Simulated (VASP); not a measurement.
A run of VASP 6.6.1:

Contents of INCAR:

```
PREC = Accurate
ENCUT = 600
EDIFF = 1E-7
ISMEAR = 0
SIGMA = 0.02
LREAL = F
LASPH = T
NELM = 120
ALGO = Normal
ISIF = 3
LWAVE = F
LCHARG = F
GGA = PS
IBRION = 2
NSW = 80
EDIFFG = -0.01
GGA_COMPAT = F
NELMIN = 4
```

File KPOINTS:

```
Automatic mesh
0
Gamma
  7 7 4
```

POSCAR

```
MgS
1.0
    4.0100000000      0.0000000000      0.0000000000
   -2.0050000000      3.4727618692      0.0000000000
    0.0000000000      0.0000000000      6.5483300000
Mg S
2 2
Direct
    0.3333333333      0.6666666667      0.0000000000
    0.6666666667      0.3333333333      0.5000000000
    0.3333333333      0.6666666667      0.3750000000
    0.6666666667      0.3333333333      0.8750000000
```

Potentials or basis: VASP PAW PBE potentials, release 64 (Mg, S).

Launch:

```console
$ cat potpaw_PBE.64/Mg/POTCAR potpaw_PBE.64/S/POTCAR > POTCAR
$ mpirun -np 1 vasp_std > vasp.out
```

Hardware: 1 thread of Intel(R) Xeon(R) Processor (Emerald Rapids) (shared host).

Question: How long does it take, and how much memory?

Answer: Run time: 3.9 min on 1 thread of Intel(R) Xeon(R) Processor (Emerald Rapids) (shared host), peak memory 0.24 GiB. Counts: scf iterations 72, k points 24, ion steps 10.
